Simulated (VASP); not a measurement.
Runs of VASP 6.6.1 on Rh. The structure is that of space group P6/mmm (No. 191), or close to it. The cells are those of the table. This isn't the form of Rh at room conditions, which is fcc.

| task | cell | k mesh | cutoff (eV) | gap on the mesh (eV) | pressure (GPa) |
| --- | --- | --- | --- | --- | --- |
| relaxation of cell and atoms | relaxed from a = 4.490, b = 4.490, c = 2.752 Å, angles 90.0, 90.0, 120.0°, 3 atoms | 6 × 6 × 6 | 600 | none | 0.1 |
| single point | a = 4.490, b = 4.490, c = 2.752 Å, angles 90.0, 90.0, 120.0°, 3 atoms | 6 × 6 × 6 | 520 | none | -18.8 |
| single point | a = 4.322, b = 4.322, c = 2.682 Å, angles 90.0, 90.0, 120.0°, 3 atoms | 6 × 6 × 6 | 520 | none | (a) |
| single point | a = 4.338, b = 4.338, c = 2.658 Å, angles 90.0, 90.0, 120.0°, 3 atoms | 12 × 12 × 18 | 520 | none | 0.1 |

Alike in all rows: level PBE; potentials or basis VASP PAW PBE potentials, release 64 (Rh_pv); no spin polarisation; smearing gaussian 0.1 eV.

Q: Fill in the values left out.

A: (a) 0.0.

Caveats: some runs use coarse meshes.

A k mesh can miss the band edges, and the runs leave out spin-orbit coupling on Rh.

A gap of «none» marks levels without a gap at the run's occupations.

Wall times with 3 atoms in the input: PBE single point (3 runs), 11 to 73 s each; PBE cell relaxation, 62 s. They ran on one MPI rank of Intel Xeon 6975P-C (Granite Rapids). Launch command: `mpirun -np 1 vasp_std > vasp.out`. This isn't a like-for-like benchmark. The hosts were shared, so the times are rough.
